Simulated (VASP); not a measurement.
Here is a VASP 6.6.1 calculation.

POSCAR

```
NbTe
1.0
    3.6781214607      0.0000000000      0.0000000000
   -1.8390607303      3.1853466232      0.0000000000
    0.0000000000      0.0000000000      3.6694168905
Te Nb
1 1
Direct
    0.6666666667      0.3333333333      0.0000000000
    0.0000000000      0.0000000000      0.5000000000
```

File INCAR.step1:

```
SYSTEM = NbTe
PREC = Accurate ; ENCUT = 480
EDIFF = 1E-5 ; ISMEAR = -1
SIGMA = 0.05 ; LREAL = .FALSE.
LASPH = .TRUE. ; NELM = 120
ALGO = Normal ; ISIF = 2
LWAVE = .TRUE. ; LCHARG = .FALSE.
NBANDS = 16 ; GGA = PE
GGA_COMPAT = .FALSE. ; KPAR = 8
```

INCAR.step2

```
SYSTEM = NbTe
PREC = Accurate ; ENCUT = 480
EDIFF = 1E-6 ; ISMEAR = -1
SIGMA = 0.05 ; LREAL = .FALSE.
LASPH = .TRUE. ; NELM = 120
ALGO = Normal ; ISIF = 2
LWAVE = .FALSE. ; LCHARG = .FALSE.
GGA = PE ; LHFCALC = .TRUE.
AEXX = 0.25 ; PRECFOCK = Normal
NBANDS = 16 ; ISTART = 1
GGA_COMPAT = .FALSE. ; KPAR = 8
```

The input KPOINTS:

```
regular mesh
0
G
  6 6 4
  0 0 0
```

Potentials or basis: VASP PAW PBE potentials, release 64 (Te, Nb_sv).

The run is started by

```bash
$ cat potpaw_PBE.64/Te/POTCAR potpaw_PBE.64/Nb_sv/POTCAR > POTCAR
$ cp INCAR.step1 INCAR
$ mpirun -np 8 vasp_std > vasp.out
$ cp INCAR.step2 INCAR
$ mpirun -np 8 vasp_std > vasp.out
```

Problem. What does it give for the pressure?

Solution. -3.5 GPa.

Problem. Predict the band gap on the k mesh.

Solution. Zero (an odd number of electrons rules out a gap without spin polarisation).

Stress tensor (GPa, compression positive):
```
-4.66  0.00  0.00
 0.00 -4.66  0.00
 0.00  0.00 -1.15
```

Caveat: the k points lie up to 0.43 Å⁻¹ apart, too coarse for converged energies and pressures of a metal; the PAW data sets were made with another functional, which shifts forces and pressure a little; spin-orbit coupling is left out, which moves the levels of the heavy elements; an odd number of electrons without spin polarisation forces a metal; a magnetic or distorted state may lie lower.

Run time: the PBE0 single point behind this (2 atoms in its input) took 6 min of wall time on 8 MPI ranks of Intel Xeon Platinum 8488C (Sapphire Rapids). The host was shared, so the time is rough.
